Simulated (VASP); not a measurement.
# Ti12Si in VASP: notebook

Runs on Ti12Si. Level: PBE+D3(BJ). Tasks: single point.

Everything below comes from runs of VASP 6.6.1. Logs are shortened: lines on timing, memory, paths and dates and some standing lists are left out, and cuts for length are marked.

## 1. The cell of the first run

The cell holds a slab with vacuum, 13 atoms: a = 5.710 Å, b = 5.710 Å, c = 21.593 Å, α = 90.00°, β = 90.00°, γ = 120.00°.

## 2. Single point, PBE+D3(BJ)

INCAR

```
SYSTEM = Ti12Si
PREC     = Accurate       ! precision mode
ENCUT    = 520            ! plane-wave cutoff, eV
EDIFF    = 1E-7           ! SCF threshold, eV
ISMEAR   = 0              ! smearing method
SIGMA    = 0.1            ! smearing width, eV
LREAL    = .False.        ! projectors in reciprocal space
LASPH    = .True.         ! aspherical terms in the spheres
NELM     = 100            ! most SCF steps
ALGO     = Normal         ! electronic algorithm
ISIF     = 2              ! what is computed and relaxed
LWAVE    = .False.        ! write WAVECAR
LCHARG   = .False.        ! write CHGCAR
LDIPOL   = .True.       
IDIPOL   = 3            
DIPOL    = 0.5 0.5 0.307
GGA      = PE             ! functional
IVDW     = 12             ! dispersion correction
NBANDS   = 86             ! bands
```

KPOINTS

```
Automatic mesh
0
Gamma
  6 6 1
  0 0 0
```

POSCAR

```
Ti12Si
1.0
    5.7099611434      0.0000000000      0.0000000000
   -2.8549805717      4.9449714048      0.0000000000
    0.0000000000      0.0000000000     21.5932633302
Ti Si
12 1
Direct
    0.3333333333      0.1666666667      0.1852429593
    0.3333333333      0.6666666667      0.1852429593
    0.8333333333      0.1666666667      0.1852429593
    0.8333333333      0.6666666667      0.1852429593
    0.1666666667      0.3333333333      0.2894365806
    0.1666666667      0.8333333333      0.2894365806
    0.6666666667      0.3333333333      0.2894365806
    0.6666666667      0.8333333333      0.2894365806
    0.0000000000      0.0000000000      0.3933293083
    0.0000000000      0.5000000000      0.3933293083
    0.5000000000      0.0000000000      0.3933293083
    0.5000000000      0.5000000000      0.3933293083
    0.0000000000      0.0000000000      0.5229993798
```

Potentials or basis: VASP PAW PBE potentials, release 64 (Ti_sv, Si).

Run with:

```bash
cat potpaw_PBE.64/Ti_sv/POTCAR potpaw_PBE.64/Si/POTCAR > POTCAR
mpirun -np 1 vasp_std > vasp.out
```

OUTCAR:

```text
SYSTEM = Ti12Si
   PREC = Accurate
   ENCUT = 520
   EDIFF = 1E-7
   ISMEAR = 0
   LREAL = .False.
   LASPH = .True.
   NELM = 100
   ISIF = 2
   GGA = PE
   IVDW = 12
 IVDW          = 12

 ion  position               nearest neighbor table
   1  0.333  0.167  0.185-   5 2.79   6 2.79   7 2.79   4 2.85   2 2.85   2 2.85   4 2.85   3 2.85
                             3 2.85
   2  0.333  0.667  0.185-   6 2.79   5 2.79   8 2.79   3 2.85   1 2.85   1 2.85   3 2.85   4 2.85
                             4 2.85
   3  0.833  0.167  0.185-   7 2.79   8 2.79   5 2.79   4 2.85   2 2.85   4 2.85   2 2.85   1 2.85
                             1 2.85
   4  0.833  0.667  0.185-   8 2.79   7 2.79   6 2.79   3 2.85   1 2.85   3 2.85   1 2.85   2 2.85
                             2 2.85
   5  0.167  0.333  0.289-   9 2.78  12 2.78  10 2.78   1 2.79   2 2.79   3 2.79   8 2.85   6 2.85
                             6 2.85   8 2.85   7 2.85   7 2.85
   6  0.167  0.833  0.289-  10 2.78  11 2.78   9 2.78   2 2.79   1 2.79   4 2.79   7 2.85   5 2.85
                             5 2.85   7 2.85   8 2.85   8 2.85
   7  0.667  0.333  0.289-  11 2.78  10 2.78  12 2.78   3 2.79   4 2.79   1 2.79   8 2.85   6 2.85
                             8 2.85   6 2.85   5 2.85   5 2.85
   8  0.667  0.833  0.289-  12 2.78   9 2.78  11 2.78   4 2.79   3 2.79   2 2.79   7 2.85   5 2.85
                             7 2.85   5 2.85   6 2.85   6 2.85
   9  0.000  0.000  0.393-   5 2.78   8 2.78   6 2.78  13 2.80  12 2.85  10 2.85  10 2.85  12 2.85
                            11 2.85  11 2.85
  10  0.000  0.500  0.393-   6 2.78   7 2.78   5 2.78   9 2.85  11 2.85   9 2.85  11 2.85  12 2.85
                            12 2.85
  11  0.500  0.000  0.393-   7 2.78   6 2.78   8 2.78  10 2.85  12 2.85  12 2.85  10 2.85   9 2.85
                             9 2.85
  12  0.500  0.500  0.393-   8 2.78   5 2.78   7 2.78   9 2.85  11 2.85  11 2.85   9 2.85  10 2.85
                            10 2.85
  13  0.000  0.000  0.523-   9 2.80

  LATTYP: Found a hexagonal cell.
 ALAT       =     5.7099611434
 C/A-ratio  =     3.7816830602

  Lattice vectors:

 A1 = (   5.7099611434,   0.0000000000,   0.0000000000)
 A2 = (  -2.8549805717,   4.9449714048,   0.0000000000)
 A3 = (   0.0000000000,   0.0000000000,  21.5932633302)

Analysis of symmetry for initial positions (statically):
=====================================================================
 Subroutine PRICEL returns:
 Original cell was already a primitive cell.

 Routine SETGRP: Setting up the symmetry group for a
 hexagonal supercell.

 Subroutine GETGRP returns: Found  6 space group operations
 (whereof  6 operations were pure point group operations)
 out of a pool of 24 trial point group operations.

The static configuration has the point symmetry C_3v.

Analysis of symmetry for dynamics (positions and initial velocities):
=====================================================================
 Subroutine PRICEL returns:
 Original cell was already a primitive cell.

 Routine SETGRP: Setting up the symmetry group for a
 hexagonal supercell.

 Subroutine GETGRP returns: Found  6 space group operations
 (whereof  6 operations were pure point group operations)
 out of a pool of 24 trial point group operations.

The dynamic configuration has the point symmetry C_3v.

 Subroutine INISYM returns: Found  6 space group operations
 (whereof  6 operations are pure point group operations),
 and found     1 'primitive' translations

----------------------------------------------------------------------------------------

                                     Primitive cell

  volume of cell :     609.6986

  direct lattice vectors                    reciprocal lattice vectors
     5.709961143  0.000000000  0.000000000     0.175132540  0.101112819  0.000000000
    -2.854980572  4.944971405  0.000000000     0.000000000  0.202225639  0.000000000
     0.000000000  0.000000000 21.593263330     0.000000000  0.000000000  0.046310740

  length of vectors
     5.709961143  5.709961143 21.593263330     0.202225639  0.202225639  0.046310740

  position of ions in fractional coordinates (direct lattice)
     0.333333333  0.166666667  0.185242959
     0.333333333  0.666666667  0.185242959
     0.833333333  0.166666667  0.185242959
     0.833333333  0.666666667  0.185242959
     0.166666667  0.333333333  0.289436581
     0.166666667  0.833333333  0.289436581
     0.666666667  0.333333333  0.289436581
     0.666666667  0.833333333  0.289436581
     0.000000000  0.000000000  0.393329308
     0.000000000  0.500000000  0.393329308
     0.500000000  0.000000000  0.393329308
     0.500000000  0.500000000  0.393329308
     0.000000000  0.000000000  0.522999380

  ion indices of the primitive-cell ions
   primitive index   ion index
                 1           1
                 2           2
                 3           3
                 4           4
                 5           5
                 6           6
                 7           7
                 8           8
                 9           9
                10          10
                11          11
                12          12
                13          13

----------------------------------------------------------------------------------------

 KPOINTS: Automatic mesh

Automatic generation of k-mesh.
 Grid dimensions read from file:
 generate k-points for:    6    6    1

 Generating k-lattice:

  Cartesian coordinates                     Fractional coordinates (reciprocal lattice)
     0.029188757  0.016852137  0.000000000     0.166666667 -0.000000000  0.000000000
     0.000000000  0.033704273  0.000000000     0.000000000  0.166666667  0.000000000
     0.000000000  0.000000000  0.046310740     0.000000000  0.000000000  1.000000000

  Length of vectors
     0.033704273  0.033704273  0.046310740

  Shift w.r.t. Gamma in fractional coordinates (k-lattice)
     0.000000000  0.000000000  0.000000000

 Subroutine IBZKPT returns following result:
 ===========================================

 Found      7 irreducible k-points:

 Following reciprocal coordinates:
            Coordinates               Weight
  0.000000  0.000000  0.000000      1.000000
  0.166667 -0.000000  0.000000      6.000000
  0.333333  0.000000  0.000000      6.000000
  0.500000  0.000000  0.000000      3.000000
  0.166667  0.166667  0.000000      6.000000
  0.333333  0.166667  0.000000     12.000000
  0.333333  0.333333  0.000000      2.000000
   k-points           NKPTS =      7   k-points in BZ     NKDIM =      7   number of bands    NBANDS=     86
   number of dos      NEDOS =    301   number of ions     NIONS =     13
   total plane-waves  NPLWV = 285768
   dimension x,y,z NGX =    42 NGY =   42 NGZ =  162
   dimension x,y,z NGXF=    84 NGYF=   84 NGZF=  324
   ions per type =              12   1
   NGX,Y,Z   is equivalent  to a cutoff of  12.23, 12.23, 12.47 a.u.
   NGXF,Y,Z  is equivalent  to a cutoff of  24.46, 24.46, 24.94 a.u.
 SYSTEM =  Ti12Si
   PREC   = accura    normal or accurate (medium, high low for compatibility)
   ISTART =      0    job   : 0-new  1-cont  2-samecut
   ICHARG =      2    charge: 1-file 2-atom 10-const
   ISPIN  =      1    spin polarized calculation?
   LNONCOLLINEAR =      F non collinear calculations
   LSORBIT =      F    spin-orbit coupling
   LASPH  =      T    aspherical Exc in radial PAW
   ENCUT  =  520.0 eV  38.22 Ry    6.18 a.u.  10.62 10.62 40.15*2*pi/ulx,y,z
   NELM   =    100;   NELMIN=  2; NELMDL= -5     # of ELM steps
   EDIFF  = 0.1E-06   stopping-criterion for ELM
   LREAL  =      F    real-space projection
   EDIFFG = 0.1E-05   stopping-criterion for IOM
   NSW    =      0    number of steps for IOM
   IBRION =     -1    ionic relax: 0-MD 1-quasi-New 2-CG
   NFREE  =      0    steps in history (QN), initial steepest desc. (CG)
   ISIF   =      2    stress and relaxation
   ISYM   =      2    0-nonsym 1-usesym 2-fastsym
   POTIM  = 0.5000    time-step for ionic-motion
   TEBEG  =    0.0;   TEEND  =   0.0 temperature during run
   PSTRESS=    0.0 pullay stress
   NELECT =     148.0000    total number of electrons
   NUPDOWN=      -1.0000    fix difference up-down
   EMIN   =  10.00;   EMAX   =-10.00  energy-range for DOS
   EFERMI =   0.00;   METHOD = LEGACY
   ISMEAR =     0;   SIGMA  =   0.10  broadening in eV -4-tet -1-fermi 0-gaus
   EFERMI_NEDOS =   21; number of points for ismear=-14 and -15
   IALGO  =     38    algorithm
   IMIX   =      4    mixing-type and parameters
     AMIX     =   0.40;   BMIX     =  1.00
     AMIX_MAG =   1.60;   BMIX_MAG =  1.00
  volume/ion in A,a.u.               =      46.90       316.50
  Fermi-wavevector in a.u.,A,eV,Ry     =   1.021230  1.929845 14.189668  1.042911
  Thomas-Fermi vector in A             =   2.154843
   LORBIT       =      0    0 simple, 1 ext, 2 COOP (PROOUT), +10 PAW based schemes
   GGA     = PE    functional components
   LHFCALC =     F    Hartree Fock is set to
   AEXX    =    0.0000 exact exchange contribution
   IVDW    =    12    specifies the selected vdW correction
   LEPSILON=     F    determine dielectric tensor
   LRPA    =     F    only Hartree local field effects (RPA)
 non-spin polarized calculation
 Gauss-broadening in eV      SIGMA  =   0.10
  energy-cutoff  :      520.00
  volume of cell :      609.70
 maximum number of plane-waves:     16485
   NGX = 21   NGY = 21   NGZ = 81

 dipolmoment           0.000000      0.000000     -0.000731 electrons x Angstroem

 number of electron     147.9999946 magnetization

 dipolmoment           0.000000      0.000000      0.016798 electrons x Angstroem

 Free energy of the ion-electron system (eV)
  ---------------------------------------------------
  ext. energy  EPLUGINS =         0.00000000
  ---------------------------------------------------
  free energy    TOTEN  =       -90.76518854 eV

  energy without entropy =      -90.64179308  energy(sigma->0) =      -90.70349081

 E-fermi :   0.1878     XC(G=0):  -5.2190

 val. band max:        0.1751552516   @ k =   0.5000   0.0000   0.0000
 cond. band min:       0.1964028725   @ k =   0.3333   0.0000   0.0000
 fundamental gap:      0.0212476209
 Fermi energy:         0.1877629511

 k-point     1 :       0.0000    0.0000    0.0000
  band No.  band energies     occupation
      1     -56.6495      2.00000
      2     -56.5861      2.00000
      3     -56.5610      2.00000
      4     -56.5610      2.00000
      5     -56.4827      2.00000
      6     -56.4761      2.00000
[... 78 lines left out ...]
     85       1.1533      0.00000
     86       1.1846      0.00000

 k-point     2 :       0.1667   -0.0000    0.0000
  band No.  band energies     occupation
      1     -56.6435      2.00000
      2     -56.5791      2.00000
      3     -56.5659      2.00000
      4     -56.5610      2.00000
      5     -56.4871      2.00000
      6     -56.4791      2.00000
[... 441 lines left out ...]
      3     -56.5640      2.00000
      4     -56.5241      2.00000
      5     -56.5173      2.00000
      6     -56.5168      2.00000
[... 78 lines left out ...]
     85       0.9252      0.00000
     86       1.0376      0.00000

------------------------ aborting loop because EDIFF is reached ----------------------------------------

 vacuum level on the upper side and lower side of the slab       (xc-potential included)        -0.078        -0.161

 Edisp (eV)   -5.57175

 E8    (eV) :    -2.7392

  FORCE on cell =-STRESS in cart. coord.  units (eV):
  Direction    XX          YY          ZZ          XY          YZ          ZX
  --------------------------------------------------------------------------------------
  -------------------------------------------------------------------------------------
  Total      -3.04042    -3.04042    -6.06002     0.00000    -0.00000     0.00000
  in kB      -7.98966    -7.98966   -15.92463     0.00000    -0.00000     0.00000
  external pressure =      -10.63 kB  Pullay stress =        0.00 kB

 VOLUME and BASIS-vectors are now :
 -----------------------------------------------------------------------------
  energy-cutoff  :      520.00
  volume of cell :      609.70
      direct lattice vectors                 reciprocal lattice vectors
     5.709961143  0.000000000  0.000000000     0.175132540  0.101112819  0.000000000
    -2.854980572  4.944971405  0.000000000     0.000000000  0.202225639  0.000000000
     0.000000000  0.000000000 21.593263330     0.000000000  0.000000000  0.046310740

 POSITION                                       TOTAL-FORCE (eV/Angst)
 -----------------------------------------------------------------------------------
      1.42749      0.82416      4.00000        -0.011177     -0.006453      0.064205
     -0.00000      3.29665      4.00000         0.000000      0.000000      0.076571
      4.28247      0.82416      4.00000         0.011177     -0.006453      0.064205
      2.85498      3.29665      4.00000         0.000000      0.012906      0.064205
      0.00000      1.64832      6.24988         0.000000      0.127840     -0.252260
     -1.42749      4.12081      6.24988         0.110713     -0.063920     -0.252260
      2.85498      1.64832      6.24988         0.000000      0.000000     -0.178309
      1.42749      4.12081      6.24988        -0.110713     -0.063920     -0.252260
      0.00000      0.00000      8.49326         0.000000      0.000000      0.706579
     -1.42749      2.47249      8.49326         0.089591      0.051725      0.797567
      2.85498      0.00000      8.49326         0.000000     -0.103450      0.797567
      1.42749      2.47249      8.49326        -0.089591      0.051725      0.797567
      0.00000      0.00000     11.29326         0.000000      0.000000     -2.433377
 -----------------------------------------------------------------------------------
    total drift:                                0.000000     -0.000000     -0.001559

  FREE ENERGIE OF THE ION-ELECTRON SYSTEM (eV)
  ---------------------------------------------------
  free  energy   TOTEN  =       -96.3369366793 eV

  energy  without entropy=      -96.2135412165  energy(sigma->0) =      -96.27523895

 vacuum level on the upper side and lower side of the slab         4.828         4.745
```

Run time: 22 min. Hardware: 1 thread of Intel Xeon 6975P-C (Granite Rapids), shared host; peak memory 0.71 GiB.

Results:

* Free energy: -96.3369 eV
* Largest force: 2.433 eV/Å
* Band gap on the k mesh: zero (bands 74 and 75 overlap by 0.70 eV)
* Dispersion energy per atom: -0.429 eV

Forces on the atoms (eV/Å):
```
Ti  -0.011 -0.006  0.064
Ti   0.000  0.000  0.077
Ti   0.011 -0.006  0.064
Ti   0.000  0.013  0.064
Ti   0.000  0.128 -0.252
Ti   0.111 -0.064 -0.252
Ti   0.000  0.000 -0.178
Ti  -0.111 -0.064 -0.252
Ti   0.000  0.000  0.707
Ti   0.090  0.052  0.798
Ti   0.000 -0.103  0.798
Ti  -0.090  0.052  0.798
Si   0.000  0.000 -2.433
```

## 3. Single point, PBE+D3(BJ)

INCAR

```
SYSTEM = Ti12Si
  ALGO = Normal
  DIPOL = 0.5 0.5 0.307
  EDIFF = 1E-6
  ENCUT = 520
  GGA = PE
  IDIPOL = 3
  ISIF = 2
  ISMEAR = 0
  IVDW = 12
  LASPH = .True.
  LCHARG = .True.
  LDIPOL = .True.
  LELF = .True.
  LREAL = .False.
  LVACPOTAV = .True.
  LVHAR = .True.
  LWAVE = .False.
  NBANDS = 86
  NELM = 60
  PREC = Accurate
  SIGMA = 0.1
```

KPOINTS

```
k-points
0
Gamma
  6 6 1
  0 0 0
```

POSCAR: that of step 2 with these lines changed.

```diff
@@ -20,2 +20,2 @@
     0.5000000000      0.5000000000      0.3933293083
-    0.0000000000      0.0000000000      0.5229993798
+    0.1666666667      0.3333333333      0.5229993798
```

Potentials or basis: VASP PAW PBE potentials, release 64 (Ti_sv, Si).

Run with:

```bash
cat potpaw_PBE.64/Ti_sv/POTCAR potpaw_PBE.64/Si/POTCAR > POTCAR
mpirun -np 1 vasp_std > vasp.out
```

Run time: 14 min. Hardware: 1 thread of Intel Xeon 6975P-C (Granite Rapids), shared host; peak memory 0.71 GiB.

Results (log left out):

| Property | Result |
| --- | --- |
| Free energy | -96.2831 eV |
| Largest force | 2.553 eV/Å |
| Band gap on the k mesh | zero (bands 74 and 75 overlap by 0.63 eV) |
| Dispersion energy per atom | -0.429 eV |

Forces in eV/Å, atoms in the order of the input:
```
Ti   0.036 -0.021  0.073
Ti   0.000  0.041  0.073
Ti  -0.036 -0.021  0.073
Ti   0.000  0.000  0.062
Ti   0.000  0.000 -0.331
Ti   0.006  0.003 -0.200
Ti   0.000 -0.007 -0.200
Ti  -0.006  0.003 -0.200
Ti   0.000  0.565  0.842
Ti   0.490 -0.283  0.842
Ti   0.000  0.000  0.674
Ti  -0.490 -0.283  0.842
Si   0.000  0.000 -2.553
```

Levels at points of the mesh, in eV from the Fermi level:
| k point | band 71 | band 72 | band 73 | band 74 | band 75 | band 76 |
| --- | --- | --- | --- | --- | --- | --- |
| (0.00, 0.00, 0.00) | 0.09 | 0.27 | 0.41 | 0.41 | 0.56 | 0.68 |
| (0.50, 0.00, 0.00) | -0.47 | -0.37 | -0.34 | -0.28 | -0.17 | -0.03 |

The gap in the log of VASP goes by the Fermi energy; the results here count the filled bands.